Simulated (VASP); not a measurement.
# Ni (Im-3m) in VASP: further runs

Aim: see how the results for Ni move with the level of theory and the settings. Levels: PBE, r2SCAN. Tasks: single point.

All numbers are computed with VASP 6.6.1; they aren't measurements. Logs are shortened: lines on timing, memory, paths and dates and some standing lists are left out, and cuts for length are marked.

## 1. The cell of the first run

It takes space group Im-3m (No. 229, cubic). Conventional cell: a = 2.806 Å, b = 2.806 Å, c = 2.806 Å, α = 90.00°, β = 90.00°, γ = 90.00°. Ni (site symmetry m-3m) has 14 Ni at 2.43 to 2.81 Å within 3.2 Å.

This isn't the form of Ni at room conditions, which is fcc.

## 2. Single point, PBE, collinear spin, ferromagnetic start (11.04 Å³/atom)

The input, INCAR:

```
PREC = Accurate
ENCUT = 520
EDIFF = 1E-6
ISMEAR = 0
SIGMA = 0.05
LREAL = F
LASPH = T
NELM = 150
ALGO = Fast
ISIF = 2
LWAVE = F
LCHARG = F
ISPIN = 2
MAGMOM = 0.69
LORBIT = 11
LMAXMIX = 4
GGA = PE
NBANDS = 15
```

The input, KPOINTS:

```
Automatic mesh
0
Gamma
  10 10 10
```

The input, POSCAR:

```
Ni
1.0
   -1.4028443884      1.4028443884      1.4028443884
    1.4028443884     -1.4028443884      1.4028443884
    1.4028443884      1.4028443884     -1.4028443884
Ni
1
Direct
    0.0000000000      0.0000000000      0.0000000000
```

Potentials or basis: VASP PAW PBE potentials, release 64 (Ni).

Started as:

```
cat potpaw_PBE.64/Ni/POTCAR > POTCAR
mpirun -np 1 vasp_std > vasp.out
```

OUTCAR:

```text
PREC = Accurate
   ENCUT = 520
   EDIFF = 1E-6
   ISMEAR = 0
   LREAL = F
   LASPH = T
   NELM = 150
   ISIF = 2
   ISPIN = 2
   LORBIT = 11
   GGA = PE

 ion  position               nearest neighbor table
   1  0.000  0.000  0.000-

  LATTYP: Found a body centered cubic cell.
 ALAT       =     2.8056887768

  Lattice vectors:

 A1 = (  -1.4028443884,   1.4028443884,   1.4028443884)
 A2 = (   1.4028443884,  -1.4028443884,   1.4028443884)
 A3 = (   1.4028443884,   1.4028443884,  -1.4028443884)

Analysis of symmetry for initial positions (statically):
=====================================================================
 Subroutine PRICEL returns:
 Original cell was already a primitive cell.

 Routine SETGRP: Setting up the symmetry group for a
 body centered cubic supercell.

 Subroutine GETGRP returns: Found 48 space group operations
 (whereof 48 operations were pure point group operations)
 out of a pool of 48 trial point group operations.

The static configuration has the point symmetry O_h .

Analysis of symmetry for dynamics (positions and initial velocities):
=====================================================================
 Subroutine PRICEL returns:
 Original cell was already a primitive cell.

 Routine SETGRP: Setting up the symmetry group for a
 body centered cubic supercell.

 Subroutine GETGRP returns: Found 48 space group operations
 (whereof 48 operations were pure point group operations)
 out of a pool of 48 trial point group operations.

The dynamic configuration has the point symmetry O_h .

Analysis of structural, dynamic, and magnetic symmetry:
=====================================================================
 Subroutine PRICEL returns:
 Original cell was already a primitive cell.

 Routine SETGRP: Setting up the symmetry group for a
 body centered cubic supercell.

 Subroutine GETGRP returns: Found 48 space group operations
 (whereof 48 operations were pure point group operations)
 out of a pool of 48 trial point group operations.

The overall configuration has the point symmetry O_h .

 Subroutine INISYM returns: Found 48 space group operations
 (whereof 48 operations are pure point group operations),
 and found     1 'primitive' translations

----------------------------------------------------------------------------------------

                                     Primitive cell

  volume of cell :      11.0430

  direct lattice vectors                    reciprocal lattice vectors
    -1.402844388  1.402844388  1.402844388     0.000000000  0.356418719  0.356418719
     1.402844388 -1.402844388  1.402844388     0.356418719  0.000000000  0.356418719
     1.402844388  1.402844388 -1.402844388     0.356418719  0.356418719  0.000000000

  length of vectors
     2.429797756  2.429797756  2.429797756     0.504052186  0.504052186  0.504052186

  position of ions in fractional coordinates (direct lattice)
     0.000000000  0.000000000  0.000000000

  ion indices of the primitive-cell ions
   primitive index   ion index
                 1           1

----------------------------------------------------------------------------------------

 KPOINTS: Automatic mesh

Automatic generation of k-mesh.
 Grid dimensions read from file:
 generate k-points for:   10   10   10

 Generating k-lattice:

  Cartesian coordinates                     Fractional coordinates (reciprocal lattice)
     0.000000000  0.035641872  0.035641872     0.100000000  0.000000000  0.000000000
     0.035641872  0.000000000  0.035641872     0.000000000  0.100000000  0.000000000
     0.035641872  0.035641872  0.000000000     0.000000000  0.000000000  0.100000000

  Length of vectors
     0.050405219  0.050405219  0.050405219

  Shift w.r.t. Gamma in fractional coordinates (k-lattice)
     0.000000000  0.000000000  0.000000000

 Subroutine IBZKPT returns following result:
 ===========================================

 Found     47 irreducible k-points:

 Following reciprocal coordinates:
            Coordinates               Weight
  0.000000  0.000000  0.000000      1.000000
  0.100000  0.000000  0.000000     12.000000
  0.200000  0.000000  0.000000     12.000000
  0.300000  0.000000  0.000000     12.000000
  0.400000  0.000000  0.000000     12.000000
  0.500000  0.000000  0.000000      6.000000
[... 16 lines left out ...]
  0.300000  0.300000  0.100000      8.000000
 -0.300000  0.300000  0.100000     24.000000
 [... further k-points ...]
   k-points           NKPTS =     47   k-points in BZ     NKDIM =     47   number of bands    NBANDS=     15
   number of dos      NEDOS =    301   number of ions     NIONS =      1
   total plane-waves  NPLWV =   5832
   dimension x,y,z NGX =    18 NGY =   18 NGZ =   18
   dimension x,y,z NGXF=    36 NGYF=   36 NGZF=   36
   ions per type =               1
   NGX,Y,Z   is equivalent  to a cutoff of  12.32, 12.32, 12.32 a.u.
   NGXF,Y,Z  is equivalent  to a cutoff of  24.63, 24.63, 24.63 a.u.
 SYSTEM =  unknown system
   PREC   = accura    normal or accurate (medium, high low for compatibility)
   ISTART =      0    job   : 0-new  1-cont  2-samecut
   ICHARG =      2    charge: 1-file 2-atom 10-const
   ISPIN  =      2    spin polarized calculation?
   LNONCOLLINEAR =      F non collinear calculations
   LSORBIT =      F    spin-orbit coupling
   LASPH  =      T    aspherical Exc in radial PAW
   ENCUT  =  520.0 eV  38.22 Ry    6.18 a.u.   4.52  4.52  4.52*2*pi/ulx,y,z
   NELM   =    150;   NELMIN=  2; NELMDL= -5     # of ELM steps
   EDIFF  = 0.1E-05   stopping-criterion for ELM
   LREAL  =      F    real-space projection
   EDIFFG = 0.1E-04   stopping-criterion for IOM
   NSW    =      0    number of steps for IOM
   IBRION =     -1    ionic relax: 0-MD 1-quasi-New 2-CG
   NFREE  =      0    steps in history (QN), initial steepest desc. (CG)
   ISIF   =      2    stress and relaxation
   ISYM   =      2    0-nonsym 1-usesym 2-fastsym
   POTIM  = 0.5000    time-step for ionic-motion
   TEBEG  =    0.0;   TEEND  =   0.0 temperature during run
   PSTRESS=    0.0 pullay stress
   NELECT =      10.0000    total number of electrons
   NUPDOWN=      -1.0000    fix difference up-down
   EMIN   =  10.00;   EMAX   =-10.00  energy-range for DOS
   EFERMI =   0.00;   METHOD = LEGACY
   ISMEAR =     0;   SIGMA  =   0.05  broadening in eV -4-tet -1-fermi 0-gaus
   EFERMI_NEDOS =   21; number of points for ismear=-14 and -15
   IALGO  =     68    algorithm
   IMIX   =      4    mixing-type and parameters
     AMIX     =   0.40;   BMIX     =  1.00
     AMIX_MAG =   1.60;   BMIX_MAG =  1.00
  volume/ion in A,a.u.               =      11.04        74.52
  Fermi-wavevector in a.u.,A,eV,Ry     =   1.583843  2.993028 34.130992  2.508557
  Thomas-Fermi vector in A             =   2.683551
   LORBIT       =     11    0 simple, 1 ext, 2 COOP (PROOUT), +10 PAW based schemes
   GGA     = PE    functional components
   LHFCALC =     F    Hartree Fock is set to
   AEXX    =    0.0000 exact exchange contribution
   IVDW    =     0    specifies the selected vdW correction
   LEPSILON=     F    determine dielectric tensor
   LRPA    =     F    only Hartree local field effects (RPA)
 spin polarized calculation
 RMM-DIIS sequential band-by-band and
 Gauss-broadening in eV      SIGMA  =   0.05
  energy-cutoff  :      520.00
  volume of cell :       11.04
 maximum number of plane-waves:       321
   NGX =  9   NGY =  9   NGZ =  9

 number of electron      10.0000000 magnetization       0.6900000

 number of electron       9.9999983 magnetization       0.5929750

 Free energy of the ion-electron system (eV)
  ---------------------------------------------------
  ext. energy  EPLUGINS =         0.00000000
  ---------------------------------------------------
  free energy    TOTEN  =        -5.37286032 eV

  energy without entropy =       -5.37003744  energy(sigma->0) =       -5.37144888

 E-fermi :   9.0588     XC(G=0): -13.1619

 val. band max:        9.0526316379   @ k =   0.4000   0.2000  -0.0000
 cond. band min:       9.0603707510   @ k =   0.2000   0.2000   0.0000
 fundamental gap:      0.0077391131
 Fermi energy:         9.0588361549

 spin component 1

 k-point     1 :       0.0000    0.0000    0.0000
  band No.  band energies     occupation
      1       0.2561      1.00000
      2       6.7661      1.00000
      3       6.7661      1.00000
      4       6.7661      1.00000
      5       8.1789      1.00000
      6       8.1789      1.00000
      7      35.3452      0.00000
      8      35.3452      0.00000
      9      35.3452      0.00000
     10      40.1413      0.00000
     11      40.1413      0.00000
     12      40.9790      0.00000
     13      40.9790      0.00000
     14      40.9790      0.00000
[... 401 lines left out ...]
      2       6.3618      1.00000
      3       6.6976      1.00000
      4       7.7164      1.00000
      5       8.0730      1.00000
      6       8.5606      1.00000
      7      22.3777      0.00000
      8      28.7622      0.00000
      9      29.1016      0.00000
     10      35.7204      0.00000
     11      36.2974      0.00000
     12      39.0689      0.00000
     13      49.0798      0.00000
     14      49.3039      0.00000
     15      52.6904      0.00000

 [... further k-points ...]

 spin component 2

 k-point     1 :       0.0000    0.0000    0.0000
  band No.  band energies     occupation
      1       0.2441      1.00000
      2       7.5008      1.00000
      3       7.5008      1.00000
      4       7.5008      1.00000
      5       8.6700      1.00000
      6       8.6701      1.00000
      7      35.2413      0.00000
      8      35.2413      0.00000
      9      35.2413      0.00000
     10      40.0658      0.00000
     11      40.0658      0.00000
     12      41.1688      0.00000
     13      41.1688      0.00000
     14      41.1688      0.00000
[... 401 lines left out ...]
      2       7.0573      1.00000
      3       7.1830      1.00000
      4       8.3100      1.00000
      5       8.8639      1.00000
      6       9.0380      0.72188
      7      22.5303      0.00000
      8      28.9078      0.00000
      9      29.0803      0.00000
     10      35.7609      0.00000
     11      36.3925      0.00000
     12      39.1184      0.00000
     13      49.1072      0.00000
     14      49.3518      0.00000
     15      52.7228      0.00000

 [... further k-points ...]

------------------------ aborting loop because EDIFF is reached ----------------------------------------

  FORCE on cell =-STRESS in cart. coord.  units (eV):
  Direction    XX          YY          ZZ          XY          YZ          ZX
  --------------------------------------------------------------------------------------
  -------------------------------------------------------------------------------------
  Total       -0.0610259     -0.0610259     -0.0610259     -0.0000000     -0.0000000      0.0000000
  in kB       -8.8539384     -8.8539384     -8.8539384     -0.0000000     -0.0000000      0.0000000
  external PRESSURE =      -8.8539384 kB  Pullay stress =       0.0000000 kB

 VOLUME and BASIS-vectors are now :
 -----------------------------------------------------------------------------
  energy-cutoff  :      520.00
  volume of cell :       11.04
      direct lattice vectors                 reciprocal lattice vectors
    -1.402844388  1.402844388  1.402844388     0.000000000  0.356418719  0.356418719
     1.402844388 -1.402844388  1.402844388     0.356418719  0.000000000  0.356418719
     1.402844388  1.402844388 -1.402844388     0.356418719  0.356418719  0.000000000

 POSITION                                       TOTAL-FORCE (eV/Angst)
 -----------------------------------------------------------------------------------
      0.00000      0.00000      0.00000         0.000000     -0.000000      0.000000
 -----------------------------------------------------------------------------------
    total drift:                                0.000000      0.000000      0.000000

  FREE ENERGIE OF THE ION-ELECTRON SYSTEM (eV)
  ---------------------------------------------------
  free  energy   TOTEN  =        -5.3728603151 eV

  energy  without entropy=       -5.3700374437  energy(sigma->0) =       -5.37144888

 total charge

# of ion       s       p       d       tot
------------------------------------------
    1        0.486   0.475   8.328   9.289

 magnetization (x)

# of ion       s       p       d       tot
------------------------------------------
    1       -0.005  -0.016   0.623   0.602
```

Run time: 11 s. Hardware: 1 thread of Intel Xeon Platinum 8559C (Emerald Rapids), shared host; peak memory 0.12 GiB.

What came out:

| Quantity | Value |
| --- | --- |
| Free energy | -5.3729 eV |
| Pressure | -0.9 GPa |
| Net moment | 0.59 μB per cell |
| Site moments | Ni +0.60 μB |
| Valence electrons inside the program's atomic spheres | Ni 9.29 |

## 3. Single point, r2SCAN

This run uses another cell than the first one, of 10.57 Å³/atom.

The input, POSCAR:

```
Ni
1.0
   -1.3826373139      1.3826373139      1.3826373139
    1.3826373139     -1.3826373139      1.3826373139
    1.3826373139      1.3826373139     -1.3826373139
Ni
1
Direct
    0.0000000000      0.0000000000      0.0000000000
```

The input, INCAR.step1:

```
SYSTEM = Ni
ALGO = Normal
EDIFF = 1E-4
ENCUT = 520
GGA = PE
ISMEAR = 0
LASPH = .True.
LCHARG = .False.
LREAL = .False.
LWAVE = .True.
NBANDS = 11
NELM = 80
PREC = Accurate
SIGMA = 0.05
```

The input, INCAR.step2:

```
SYSTEM = Ni
ALGO = Normal
EDIFF = 1E-7
ENCUT = 520
ISIF = 2
ISMEAR = 0
ISTART = 1
LASPH = .True.
LCHARG = .False.
LMIXTAU = .True.
LREAL = .False.
LWAVE = .False.
METAGGA = R2SCAN
NBANDS = 11
NELM = 80
PREC = Accurate
SIGMA = 0.05
```

The input, KPOINTS:

```
k-points
0
Gamma
  20 20 20
  0 0 0
```

Potentials or basis: VASP PAW PBE potentials, release 64 (Ni).

Started as:

```
cat potpaw_PBE.64/Ni/POTCAR > POTCAR
cp INCAR.step1 INCAR
mpirun -np 1 vasp_std > vasp.out
cp INCAR.step2 INCAR
mpirun -np 1 vasp_std > vasp.out
```

Wall time 64 s (1 thread of Intel Xeon Platinum 8559C (Emerald Rapids), shared host); peak memory 0.14 GiB.

Results (log left out):

```yaml
Free_energy: -11.7783 eV
Pressure: -2.4 GPa
Band_gap_on_the_k_mesh: zero (bands 5 and 6 overlap by 1.17 eV)
```

Levels at points of the mesh, in eV from the Fermi level:
| k point | band 3 | band 4 | band 5 | band 6 | band 7 | band 8 |
| --- | --- | --- | --- | --- | --- | --- |
| (0.00, 0.00, 0.00) | -1.97 | -1.97 | -0.66 | -0.66 | 27.95 | 27.95 |
| (0.50, 0.00, 0.00) | -0.67 | -0.49 | 0.33 | 0.46 | 7.28 | 20.32 |
| (0.50, 0.50, 0.50) | 0.22 | 0.22 | 0.22 | 10.61 | 10.61 | 10.61 |

Caveat: the PAW data sets were made with another functional, which shifts forces and pressure a little; the run has no spin polarisation. Spin polarisation is off, so any magnetic state and its effect on volume and gap are missing.

## 4. Single point, r2SCAN, collinear spin, ferromagnetic start (10.42 Å³/atom)

This run uses another cell than the first one, of 10.42 Å³/atom.

The input, POSCAR:

```
Ni
1.0
   -1.3759460641      1.3759460641      1.3759460641
    1.3759460641     -1.3759460641      1.3759460641
    1.3759460641      1.3759460641     -1.3759460641
Ni
1
Direct
    0.0000000000      0.0000000000      0.0000000000
```

The input, INCAR.step1:

```
ALGO = Normal
EDIFF = 1E-4
ENCUT = 520
GGA = PE
ISMEAR = 0
ISPIN = 2
LASPH = T
LCHARG = F
LMAXMIX = 4
LREAL = F
LWAVE = T
MAGMOM = 0.77
NBANDS = 15
NELM = 150
PREC = Accurate
SIGMA = 0.05
```

The input, INCAR.step2:

```
ALGO = Normal
EDIFF = 1E-6
ENCUT = 520
ISIF = 2
ISMEAR = 0
ISPIN = 2
ISTART = 1
LASPH = T
LCHARG = F
LMAXMIX = 4
LMIXTAU = T
LORBIT = 11
LREAL = F
LWAVE = F
MAGMOM = 0.77
METAGGA = R2SCAN
NBANDS = 15
NELM = 150
PREC = Accurate
SIGMA = 0.05
```

The input, KPOINTS:

```
k-points
0
Gamma
  20 20 20
```

Started as:

```
cat potpaw_PBE.64/Ni/POTCAR > POTCAR
cp INCAR.step1 INCAR
mpirun -np 1 vasp_std > vasp.out
cp INCAR.step2 INCAR
mpirun -np 1 vasp_std > vasp.out
```

Run time: 2.8 min. Hardware: 1 thread of Intel Xeon Platinum 8559C (Emerald Rapids), shared host; peak memory 0.17 GiB.

Results (log left out):

* Free energy: -11.8314 eV
* Pressure: 3.6 GPa
* Net moment: 0.60 μB per cell
* Site moments: Ni +0.62 μB
* Valence electrons inside the program's atomic spheres: Ni 9.43

Levels at points of the mesh, in eV from the Fermi level:
Spin up:
```tsv
k point	band 3	band 4	band 5	band 6	band 7	band 8
(0.00, 0.00, 0.00)	-2.72	-2.72	-1.12	-1.12	27.96	27.96
(0.50, 0.00, 0.00)	-1.22	-0.95	-0.32	0.22	6.98	20.31
(0.50, 0.50, 0.50)	-0.55	-0.55	-0.55	10.53	10.53	10.53
```
Spin down:
| k point | band 3 | band 4 | band 5 | band 6 | band 7 | band 8 |
| --- | --- | --- | --- | --- | --- | --- |
| (0.00, 0.00, 0.00) | -1.61 | -1.61 | -0.53 | -0.53 | 27.93 | 27.93 |
| (0.50, 0.00, 0.00) | -0.45 | -0.35 | 0.05 | 0.96 | 7.50 | 20.26 |
| (0.50, 0.50, 0.50) | 0.71 | 0.71 | 0.71 | 10.56 | 10.56 | 10.56 |

Caveat: the cell stands under pressure; the PAW data sets were made with another functional, which shifts forces and pressure a little.

## 5. Single point, r2SCAN, collinear spin, ferromagnetic start (10.57 Å³/atom)

This run uses another cell than the first one, of 10.57 Å³/atom.

The input, POSCAR:

```
Ni
1.0
   -1.3826373139      1.3826373139      1.3826373139
    1.3826373139     -1.3826373139      1.3826373139
    1.3826373139      1.3826373139     -1.3826373139
Ni
1
Direct
    0.0000000000      0.0000000000      0.0000000000
```

The input, INCAR.step1:

```
SYSTEM = Ni
PREC = Accurate ; ENCUT = 520
ISMEAR = 0 ; SIGMA = 0.05
LREAL = .False. ; LASPH = .True.
NELM = 150 ; ISPIN = 2
MAGMOM = 0.74 ; LMAXMIX = 4
NBANDS = 15 ; GGA = PE
ALGO = Normal ; EDIFF = 1E-4
LWAVE = .True. ; LCHARG = .False.
```

The input, INCAR.step2:

```
SYSTEM = Ni
PREC = Accurate ; ENCUT = 520
EDIFF = 1E-6 ; ISMEAR = 0
SIGMA = 0.05 ; LREAL = .False.
LASPH = .True. ; NELM = 150
ALGO = Normal ; ISIF = 2
LWAVE = .False. ; LCHARG = .False.
ISPIN = 2 ; MAGMOM = 0.74
LORBIT = 11 ; LMAXMIX = 4
METAGGA = R2SCAN ; LMIXTAU = .True.
NBANDS = 15 ; ISTART = 1
```

The input, KPOINTS:

```
Automatic mesh
0
Gamma
  20 20 20
  0 0 0
```

Started as:

```
cat potpaw_PBE.64/Ni/POTCAR > POTCAR
cp INCAR.step1 INCAR
mpirun -np 1 vasp_std > vasp.out
cp INCAR.step2 INCAR
mpirun -np 1 vasp_std > vasp.out
```

Wall time 2.7 min (1 thread of Intel Xeon Platinum 8559C (Emerald Rapids), shared host); peak memory 0.17 GiB.

Results (log left out):

```yaml
Free_energy: -11.8332 eV
Pressure: 0.4 GPa
Net_moment: 0.61 μB per cell
Site_moments: Ni +0.62 μB
Valence_electrons_inside_the_program's_atomic_spheres: Ni 9.40
```

Levels at points of the mesh, in eV from the Fermi level:
Spin up:
| k point | band 3 | band 4 | band 5 | band 6 | band 7 | band 8 |
| --- | --- | --- | --- | --- | --- | --- |
| (0.00, 0.00, 0.00) | -2.68 | -2.68 | -1.12 | -1.12 | 27.80 | 27.80 |
| (0.50, 0.00, 0.00) | -1.22 | -0.95 | -0.34 | 0.24 | 6.86 | 20.17 |
| (0.50, 0.50, 0.50) | -0.57 | -0.57 | -0.57 | 10.43 | 10.43 | 10.43 |
Spin down:
```csv
k point,band 3,band 4,band 5,band 6,band 7,band 8
"(0.00, 0.00, 0.00)",-1.57,-1.57,-0.52,-0.52,27.76,27.76
"(0.50, 0.00, 0.00)",-0.44,-0.34,0.07,0.95,7.38,20.12
"(0.50, 0.50, 0.50)",0.70,0.70,0.70,10.45,10.45,10.45
```

Caveat: the PAW data sets were made with another functional, which shifts forces and pressure a little.

## 6. The runs side by side

| level | spin | cell | k mesh | gap on the mesh (eV) | pressure (GPa) | moment (μB) |
| --- | --- | --- | --- | --- | --- | --- |
| PBE | collinear, ferromagnetic start | a = 2.430 Å, angles 109.5°, 1 atom | 10 × 10 × 10 | none | -0.9 | 0.59 |
| r2SCAN | off | a = 2.395 Å, angles 109.5°, 1 atom | 20 × 20 × 20 | none | -2.4 | - |
| r2SCAN | collinear, ferromagnetic start | a = 2.383 Å, angles 109.5°, 1 atom | 20 × 20 × 20 | none | 3.6 | 0.60 |
| r2SCAN | collinear, ferromagnetic start | a = 2.395 Å, angles 109.5°, 1 atom | 20 × 20 × 20 | none | 0.4 | 0.61 |

Alike in all rows: task single point; potentials or basis VASP PAW PBE potentials, release 64 (Ni); cutoff (eV) 520; smearing gaussian 0.05 eV.

Caveats: the PAW data sets were made with another functional, which shifts forces and pressure a little (at least some runs); the cell stands under pressure (at least some runs).

Absolute energies hang on the potentials; compare differences alone.
